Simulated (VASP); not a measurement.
Here is a VASP 6.6.1 calculation.

The input INCAR:

```
  ALGO = Normal
  EDIFF = 1E-6
  EDIFFG = -0.01
  ENCUT = 600
  GGA = PS
  IBRION = 2
  ISIF = 4
  ISMEAR = 0
  LASPH = T
  LCHARG = F
  LREAL = F
  LWAVE = F
  NELM = 100
  NSW = 60
  PREC = Accurate
  SIGMA = 0.05
```

KPOINTS

```
k-points
0
Gamma
  10 10 4
```

Contents of POSCAR:

```
AcS
1.0
    4.0843839986      0.0000000000      0.0000000000
   -2.0421919993      3.5371803016      0.0000000000
    0.0000000000      0.0000000000      7.6870269260
Ac S
2 2
Direct
    0.0000000000      0.0000000000      0.0000000000
    0.0000000000      0.0000000000      0.5000000000
    0.3333333333      0.6666666667      0.2500000000
    0.6666666667      0.3333333333      0.7500000000
```

Potentials or basis: VASP PAW PBE potentials, release 64 (Ac, S).

Launch:

```console
$ cat potpaw_PBE.64/Ac/POTCAR potpaw_PBE.64/S/POTCAR > POTCAR
$ mpirun -np 1 vasp_std > vasp.out
```

Question: What does it give for the band gap on the k mesh?

Answer: Zero (bands 17 and 18 overlap by 1.07 eV).

Final structure:
```cif
data_structure
_symmetry_space_group_name_H-M 'P 1'
_symmetry_Int_Tables_number 1
_cell_length_a 4.0863
_cell_length_b 4.0863
_cell_length_c 7.6797
_cell_angle_alpha 90.000
_cell_angle_beta 90.000
_cell_angle_gamma 120.000
_cell_volume 111.06
loop_
_atom_site_label
_atom_site_type_symbol
_atom_site_fract_x
_atom_site_fract_y
_atom_site_fract_z
_atom_site_occupancy
Ac1 Ac 0.00000 0.00000 0.00000 1
Ac2 Ac 0.00000 0.00000 0.50000 1
S1 S 0.33333 0.66667 0.25000 1
S2 S 0.66667 0.33333 0.75000 1
```

Caveat: spin-orbit coupling is left out, which moves the levels of the heavy elements.

Cost: the PBEsol cell relaxation behind this (4 atoms in its input) took 2.5 min of wall time on one MPI rank of Intel Xeon Platinum 8488C (Sapphire Rapids). The host was shared with other jobs, which can slow a run.
